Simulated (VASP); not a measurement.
MgC6:

```
CELL_PARAMETERS angstrom
4.32948 0.00000 0.00000
-2.16474 3.74944 0.00000
0.00000 0.00000 4.68180
ATOMIC_POSITIONS crystal
Mg 0.00000 0.00000 0.00000
C 0.33290 0.00000 0.50000
C 0.66710 0.00000 0.50000
C 0.00000 0.33290 0.50000
C 0.00000 0.66710 0.50000
C 0.66710 0.66710 0.50000
C 0.33290 0.33290 0.50000
```

The cell was generated, and may not be a known phase.

| Quantity | Value |
| --- | --- |
| Program | VASP 6.6.1 |
| Task | relaxation of cell and atoms |
| Functional | PBE |
| Potentials or basis | VASP PAW PBE potentials, release 64 (Mg, C) |
| Cutoff | 600 eV |
| k mesh | 12 × 12 × 8 |
| Occupations | gaussian, width 0.1 eV |
| Spin | no spin polarisation |

At the start: pressure -2.2 GPa; volume 10.86 Å³/atom.

Where does the relaxation end?

Over 47 steps the energy falls by 61.1 meV/atom and the volume is 14.05 Å³/atom (+29.4 %); space group P6/mmm (No. 191, to 0.1 Å) before and after.

Step by step:
```tsv
step	energy change (eV)	largest force (eV/Å)	pressure (GPa)	volume (Å³)
1	0.0000	0.3845	-2.24	76.00
3	-0.0126	0.0812	-0.31	75.50
5	-0.0137	0.0274	0.46	75.37
7	-0.0193	0.0530	1.11	76.06
9	-0.0691	0.4606	4.11	79.11
11	0.0710	2.1985	16.15	90.20
13	-0.1382	1.2360	9.92	84.77
15	-0.1383	1.2372	9.93	84.79
17	-0.1388	1.2428	9.97	84.86
19	-0.1404	1.2650	10.13	85.15
21	-0.1436	1.3545	10.77	86.30
23	-0.1536	1.3105	10.61	86.53
25	-0.1964	1.1147	9.93	87.59
27	-0.3225	0.3756	7.43	91.84
29	-0.3743	0.4133	4.90	96.90
31	-0.4246	0.0568	0.99	98.60
33	-0.4261	0.1561	0.15	98.99
35	-0.4271	0.0044	-0.19	99.11
37	-0.4272	0.0000	-0.14	99.07
39	-0.4273	0.0308	0.14	98.79
41	-0.4274	0.0232	0.15	98.72
43	-0.4277	0.0109	0.20	98.41
45	-0.4277	0.0223	0.21	98.30
47	-0.4279	0.0049	-0.01	98.33
```

Final structure:
```
CELL_PARAMETERS angstrom
4.26880 0.00000 0.00000
-2.13440 3.69689 0.00000
0.00000 0.00000 6.23108
ATOMIC_POSITIONS crystal
Mg 0.00000 0.00000 0.00000
C 0.33328 0.00000 0.50000
C 0.66672 0.00000 0.50000
C 0.00000 0.33328 0.50000
C 0.00000 0.66672 0.50000
C 0.66672 0.66672 0.50000
C 0.33328 0.33328 0.50000
```

Caveat: the volume moved by over 15 % at a fixed basis, so the end points are rough.

The PBE cell relaxation behind this (7 atoms in its input) took 45 min of wall time on one MPI rank of Intel Xeon Platinum 8488C (Sapphire Rapids). Launch command: `mpirun -np 1 vasp_std > vasp.out`. The host was shared with other jobs.
